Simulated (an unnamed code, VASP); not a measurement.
**One calculation of CdI2, two programs**

```xyz
9
Lattice="6.3660 3.6754 0.0000 -6.3660 3.6754 0.0000 0.0000 0.0000 6.8590" Properties=species:S:1:pos:R:3 pbc="T T T"
Cd    0.0000    0.0000    0.0000
Cd   -2.1220    3.6754    0.0000
Cd    2.1220    3.6754    0.0000
I     0.0000    2.4503    1.7318
I     4.2440    2.4503    1.7318
I    -4.2440    2.4503    1.7318
I     2.1220    1.2251    5.1272
I     0.0000    4.9005    5.1272
I    -2.1220    1.2251    5.1272
```

Alike in both runs: task electric field gradients; functional PBE; k mesh 3 × 3 × 3; no spin polarisation.

|  | VASP | unnamed code |
| --- | --- | --- |
| version | VASP 6.6.1 | unnamed code |
| potentials or method | VASP PAW PBE potentials, release 64 (Cd, I) | plane-wave PAW, scalar-relativistic |
| plane-wave cutoff (eV) | 400 | 420 |
| occupations | gaussian, width 0.01 eV | fixed |
| valence electrons in the cell | 78 | 162 |

|  | VASP | unnamed code | unnamed code less VASP |
| --- | --- | --- | --- |
| gap on the k mesh at the Fermi level (eV) | 2.46 | 2.47 | +0.011 |
| rms of the force components (eV/Å) | 0.007 | 0.003 | -0.0043 |
| size of Vzz on the site where it differs most (V/Å²) | 0.0 | 1.0 | +0.92 |

Atom by atom the forces differ by 0.010 eV/Å (rms over components). VASP's potentials hold 78 valence electrons a cell and the unnamed code's 162, so a difference there can come from the potentials and not from the codes.

Neither program's run includes spin-orbit coupling.

Run times:

- unnamed code: 89 s of wall time on 1 thread of an Intel Xeon Platinum 8375C (Ice Lake), started by `dft run input.yaml --threads 1 --pin off --max-ram 3072MiB --backend cpu --events-out ev --progress --plain --runs-dir out`.

Each time is that of a single run on a shared host, so it is rough. A time includes anything else that the run computed. The unnamed code was a development build. These times show the scale of the cost.
